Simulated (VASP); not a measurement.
# Li2O (Fm-3m) in VASP: single point with HSE06

Aim: the single point of Li2O with HSE06.

Program: VASP 6.6.1. These are calculated values, not measurements. Logs are shortened: lines on timing, memory, paths and dates and some standing lists are left out, and cuts for length are marked.

## (1) The cell of the first run

The structure is cubic, space group Fm-3m (No. 225). The conventional cell has a = 4.625 Å, b = 4.625 Å, c = 4.625 Å, α = 90.00°, β = 90.00°, γ = 90.00°. O (site symmetry m-3m) has 8 Li at 2.00 Å within 2.7 Å. Within 2.7 Å of Li (site symmetry -43m) lie 4 O at 2.00 Å and 6 Li at 2.31 Å.

## (2) Single point, HSE06

POSCAR reads:

```
Li2O
1.0
    0.0000000000      2.3124943269      2.3124943269
    2.3124943269      0.0000000000      2.3124943269
    2.3124943269      2.3124943269      0.0000000000
O Li
1 2
Direct
    0.0000000000      0.0000000000      0.0000000000
    0.2500000000      0.2500000000      0.2500000000
    0.7500000000      0.7500000000      0.7500000000
```

INCAR.step1 reads:

```
SYSTEM = Li2O
  PREC = Accurate
  ENCUT = 650
  EDIFF = 1E-5
  ISMEAR = 0
  SIGMA = 0.01
  LREAL = .FALSE.
  LASPH = .TRUE.
  NELM = 120
  ALGO = Normal
  ISIF = 2
  LWAVE = .TRUE.
  LCHARG = .FALSE.
  NBANDS = 13
  GGA = PE
  GGA_COMPAT = .FALSE.
```

INCAR.step2 reads:

```
SYSTEM = Li2O
  PREC = Accurate
  ENCUT = 650
  EDIFF = 1E-6
  ISMEAR = 0
  SIGMA = 0.01
  LREAL = .FALSE.
  LASPH = .TRUE.
  NELM = 120
  ALGO = Normal
  ISIF = 2
  LWAVE = .FALSE.
  LCHARG = .FALSE.
  GGA = PE
  LHFCALC = .TRUE.
  HFSCREEN = 0.2079
  PRECFOCK = Normal
  NBANDS = 13
  ISTART = 1
  GGA_COMPAT = .FALSE.
```

KPOINTS reads:

```
Automatic mesh
0
G
  6 6 6
  0 0 0
```

Potentials or basis: VASP PAW PBE potentials, release 64 (O, Li_sv).

Run with:

```sh
> cat potpaw_PBE.64/O/POTCAR potpaw_PBE.64/Li_sv/POTCAR > POTCAR
> cp INCAR.step1 INCAR
> mpirun -np 1 vasp_std > vasp.out
> cp INCAR.step2 INCAR
> mpirun -np 1 vasp_std > vasp.out
```

OUTCAR:

```text
SYSTEM = Li2O
   PREC = Accurate
   ENCUT = 650
   EDIFF = 1E-6
   ISMEAR = 0
   LREAL = .FALSE.
   LASPH = .TRUE.
   NELM = 120
   ISIF = 2
   GGA = PE
   LHFCALC = .TRUE.
   HFSCREEN = 0.2079
   PRECFOCK = Normal
   ISTART = 1

 ion  position               nearest neighbor table
   1  0.000  0.000  0.000-   2 2.00   3 2.00   3 2.00   3 2.00   3 2.00   2 2.00   2 2.00   2 2.00

   2  0.250  0.250  0.250-   1 2.00   1 2.00   1 2.00   1 2.00   3 2.31   3 2.31   3 2.31   3 2.31
                             3 2.31   3 2.31
   3  0.750  0.750  0.750-   1 2.00   1 2.00   1 2.00   1 2.00   2 2.31   2 2.31   2 2.31   2 2.31
                             2 2.31   2 2.31

  LATTYP: Found a face centered cubic cell.
 ALAT       =     4.6249886538

  Lattice vectors:

 A1 = (   0.0000000000,   2.3124943269,   2.3124943269)
 A2 = (   2.3124943269,   0.0000000000,   2.3124943269)
 A3 = (   2.3124943269,   2.3124943269,   0.0000000000)

Analysis of symmetry for initial positions (statically):
=====================================================================
 Subroutine PRICEL returns:
 Original cell was already a primitive cell.

 Routine SETGRP: Setting up the symmetry group for a
 face centered cubic supercell.

 Subroutine GETGRP returns: Found 48 space group operations
 (whereof 48 operations were pure point group operations)
 out of a pool of 48 trial point group operations.

The static configuration has the point symmetry O_h .

Analysis of symmetry for dynamics (positions and initial velocities):
=====================================================================
 Subroutine PRICEL returns:
 Original cell was already a primitive cell.

 Routine SETGRP: Setting up the symmetry group for a
 face centered cubic supercell.

 Subroutine GETGRP returns: Found 48 space group operations
 (whereof 48 operations were pure point group operations)
 out of a pool of 48 trial point group operations.

The dynamic configuration has the point symmetry O_h .

 Subroutine INISYM returns: Found 48 space group operations
 (whereof 48 operations are pure point group operations),
 and found     1 'primitive' translations

----------------------------------------------------------------------------------------

                                     Primitive cell

  volume of cell :      24.7327

  direct lattice vectors                    reciprocal lattice vectors
     0.000000000  2.312494327  2.312494327    -0.216216747  0.216216747  0.216216747
     2.312494327  0.000000000  2.312494327     0.216216747 -0.216216747  0.216216747
     2.312494327  2.312494327  0.000000000     0.216216747  0.216216747 -0.216216747

  length of vectors
     3.270360840  3.270360840  3.270360840     0.374498391  0.374498391  0.374498391

  position of ions in fractional coordinates (direct lattice)
     0.000000000  0.000000000  0.000000000
     0.250000000  0.250000000  0.250000000
     0.750000000  0.750000000  0.750000000

  ion indices of the primitive-cell ions
   primitive index   ion index
                 1           1
                 2           2
                 3           3

----------------------------------------------------------------------------------------

 KPOINTS: Automatic mesh

Automatic generation of k-mesh.
 Grid dimensions read from file:
 generate k-points for:    6    6    6

 Generating k-lattice:

  Cartesian coordinates                     Fractional coordinates (reciprocal lattice)
    -0.036036124  0.036036124  0.036036124     0.166666667  0.000000000  0.000000000
     0.036036124 -0.036036124  0.036036124     0.000000000  0.166666667  0.000000000
     0.036036124  0.036036124 -0.036036124     0.000000000  0.000000000  0.166666667

  Length of vectors
     0.062416398  0.062416398  0.062416398

  Shift w.r.t. Gamma in fractional coordinates (k-lattice)
     0.000000000  0.000000000  0.000000000

 Subroutine IBZKPT returns following result:
 ===========================================

 Found     16 irreducible k-points:

 Following reciprocal coordinates:
            Coordinates               Weight
  0.000000  0.000000  0.000000      1.000000
  0.166667  0.000000  0.000000      8.000000
  0.333333  0.000000  0.000000      8.000000
  0.500000  0.000000  0.000000      4.000000
  0.166667  0.166667  0.000000      6.000000
  0.333333  0.166667  0.000000     24.000000
[... 8 lines left out ...]
 -0.333333  0.333333  0.166667     24.000000
 -0.333333  0.500000  0.166667     12.000000
   k-points           NKPTS =     16   k-points in BZ     NKDIM =    216   number of bands    NBANDS=     13
   number of dos      NEDOS =    301   number of ions     NIONS =      3
   total plane-waves  NPLWV =  21952
   dimension x,y,z NGX =    28 NGY =   28 NGZ =   28
   dimension x,y,z NGXF=    56 NGYF=   56 NGZF=   56
   ions per type =               1   2
   NGX,Y,Z   is equivalent  to a cutoff of  14.23, 14.23, 14.23 a.u.
   NGXF,Y,Z  is equivalent  to a cutoff of  28.47, 28.47, 28.47 a.u.
 SYSTEM =  Li2O
   PREC   = accura    normal or accurate (medium, high low for compatibility)
   ISTART =      1    job   : 0-new  1-cont  2-samecut
   ICHARG =      0    charge: 1-file 2-atom 10-const
   ISPIN  =      1    spin polarized calculation?
   LNONCOLLINEAR =      F non collinear calculations
   LSORBIT =      F    spin-orbit coupling
   LASPH  =      T    aspherical Exc in radial PAW
   ENCUT  =  650.0 eV  47.77 Ry    6.91 a.u.   6.80  6.80  6.80*2*pi/ulx,y,z
   NELM   =    120;   NELMIN=  2; NELMDL=  0     # of ELM steps
   EDIFF  = 0.1E-05   stopping-criterion for ELM
   LREAL  =      F    real-space projection
   EDIFFG = 0.1E-04   stopping-criterion for IOM
   NSW    =      0    number of steps for IOM
   IBRION =     -1    ionic relax: 0-MD 1-quasi-New 2-CG
   NFREE  =      0    steps in history (QN), initial steepest desc. (CG)
   ISIF   =      2    stress and relaxation
   ISYM   =      3    0-nonsym 1-usesym 2-fastsym
   POTIM  = 0.5000    time-step for ionic-motion
   TEBEG  =    0.0;   TEEND  =   0.0 temperature during run
   PSTRESS=    0.0 pullay stress
   NELECT =      12.0000    total number of electrons
   NUPDOWN=      -1.0000    fix difference up-down
   EMIN   =  10.00;   EMAX   =-10.00  energy-range for DOS
   EFERMI =   0.00;   METHOD = LEGACY
   ISMEAR =     0;   SIGMA  =   0.01  broadening in eV -4-tet -1-fermi 0-gaus
   EFERMI_NEDOS =   21; number of points for ismear=-14 and -15
   IALGO  =     38    algorithm
   IMIX   =      1    mixing-type and parameters
     AMIX     =   0.40;   BMIX     =  1.00
     AMIX_MAG =   1.60;   BMIX_MAG =  1.00
  volume/ion in A,a.u.               =       8.24        55.63
  Fermi-wavevector in a.u.,A,eV,Ry     =   1.286406  2.430954 22.515455  1.654839
  Thomas-Fermi vector in A             =   2.418482
   LORBIT       =      0    0 simple, 1 ext, 2 COOP (PROOUT), +10 PAW based schemes
   GGA     = PE    functional components
   LHFCALC =     T    Hartree Fock is set to
   PRECFOCK=normal    Normal, Fast or Accurate (Low or Medium for compatibility)
   ENCUT4O =  -1.0   cutoff for four orbital integrals eV
   NKREDX  =     1    reduce k-point grid by
   NKREDY  =     1    reduce k-point grid by
   NKREDZ  =     1    reduce k-point grid by
   AEXX    =    0.2500 exact exchange contribution
   HFSCREEN=    0.2079 screening length (either q_TF or 0.3 A-1)
   HFSCREENC=   0.2079 screening length for correlation (either q_TF or 0.3 A-1)
   ENCUTFOCK=  -1.0 apply spherical cutoff to Coloumb kernel
   IVDW    =     0    specifies the selected vdW correction
   LEPSILON=     F    determine dielectric tensor
   LRPA    =     F    only Hartree local field effects (RPA)
 non-spin polarized calculation
 Gauss-broadening in eV      SIGMA  =   0.01
  energy-cutoff  :      650.00
  volume of cell :       24.73
 maximum number of plane-waves:       941
  NGX = 24; NGY = 24; NGZ = 24

 number of electron      11.9999999 magnetization

 Free energy of the ion-electron system (eV)
  ---------------------------------------------------
  ext. energy  EPLUGINS =         0.00000000
  ---------------------------------------------------
  free energy    TOTEN  =       -16.70160929 eV

  energy without entropy =      -16.70160929  energy(sigma->0) =      -16.70160929

 E-fermi :   0.2373     XC(G=0):  -8.0212

 val. band max:        0.1058831376   @ k =   0.0000   0.0000   0.0000
 cond. band min:       6.6667134777   @ k =   0.5000   0.5000   0.0000
 fundamental gap:      6.5608303401
 Fermi energy:         0.2373344570

 k-point     1 :       0.0000    0.0000    0.0000
  band No.  band energies     occupation
      1     -45.4063      2.00000
      2     -45.0799      2.00000
      3     -16.8155      2.00000
      4       0.1059      2.00000
      5       0.1059      2.00000
      6       0.1059      2.00000
      7       6.9860      0.00000
      8      13.8898      0.00000
      9      13.8898      0.00000
     10      13.8898      0.00000
     11      21.0123      0.00000
     12      21.0123      0.00000
     13      21.0123      0.00000

 k-point     2 :       0.1667    0.0000    0.0000
  band No.  band energies     occupation
      1     -45.3808      2.00000
      2     -45.0980      2.00000
      3     -16.7563      2.00000
      4      -0.7700      2.00000
      5      -0.0224      2.00000
      6      -0.0224      2.00000
      7       7.7271      0.00000
      8      13.9228      0.00000
      9      14.2402      0.00000
     10      14.2402      0.00000
     11      19.2041      0.00000
     12      19.2041      0.00000
     13      21.9130      0.00000
[... 193 lines left out ...]
 k-point    15 :      -0.3333    0.3333    0.1667
  band No.  band energies     occupation
      1     -45.2248      2.00000
      2     -45.2248      2.00000
      3     -16.5097      2.00000
      4      -2.2481      2.00000
      5      -1.2463      2.00000
      6      -1.0044      2.00000
      7       9.3219      0.00000
      8      12.3481      0.00000
      9      15.7640      0.00000
     10      15.9964      0.00000
     11      19.7608      0.00000
     12      20.1157      0.00000
     13      25.3037      0.00000

 k-point    16 :      -0.3333    0.5000    0.1667
  band No.  band energies     occupation
      1     -45.2503      2.00000
      2     -45.1967      2.00000
      3     -16.4955      2.00000
      4      -1.6668      2.00000
      5      -1.5784      2.00000
      6      -1.4267      2.00000
      7       8.1642      0.00000
      8      13.3854      0.00000
      9      16.0375      0.00000
     10      16.6749      0.00000
     11      18.8741      0.00000
     12      22.0906      0.00000
     13      24.2312      0.00000

------------------------ aborting loop because EDIFF is reached ----------------------------------------

  FORCE on cell =-STRESS in cart. coord.  units (eV):
  Direction    XX          YY          ZZ          XY          YZ          ZX
  --------------------------------------------------------------------------------------
  -------------------------------------------------------------------------------------
  Total       -0.5595731     -0.5595731     -0.5595731      0.0000000     -0.0000000      0.0000000
  in kB      -36.2489456    -36.2489456    -36.2489456      0.0000000     -0.0000000      0.0000000
  external PRESSURE =     -36.2489456 kB  Pullay stress =       0.0000000 kB

 VOLUME and BASIS-vectors are now :
 -----------------------------------------------------------------------------
  energy-cutoff  :      650.00
  volume of cell :       24.73
      direct lattice vectors                 reciprocal lattice vectors
     0.000000000  2.312494327  2.312494327    -0.216216747  0.216216747  0.216216747
     2.312494327  0.000000000  2.312494327     0.216216747 -0.216216747  0.216216747
     2.312494327  2.312494327  0.000000000     0.216216747  0.216216747 -0.216216747

 POSITION                                       TOTAL-FORCE (eV/Angst)
 -----------------------------------------------------------------------------------
      0.00000      0.00000      0.00000         0.000000     -0.000000     -0.000000
      1.15625      1.15625      1.15625         0.000000      0.000000      0.000000
      3.46874      3.46874      3.46874        -0.000000     -0.000000     -0.000000
 -----------------------------------------------------------------------------------
    total drift:                                0.000000      0.000000      0.000000

  FREE ENERGIE OF THE ION-ELECTRON SYSTEM (eV)
  ---------------------------------------------------
  free  energy   TOTEN  =       -16.7016092878 eV

  energy  without entropy=      -16.7016092878  energy(sigma->0) =      -16.70160929
```

Run time: 15 min. Hardware: 1 thread of Oxide Virtual Turin-like, shared host; peak memory 0.23 GiB.

Results:

```yaml
Free_energy: -16.7016 eV
Pressure: -3.6 GPa
Band_gap_on_the_k_mesh: 6.56 eV (least direct gap 6.88 eV)
```

Caveat: the cell stands under tension; the PAW data sets were made with another functional, which shifts forces and pressure a little.
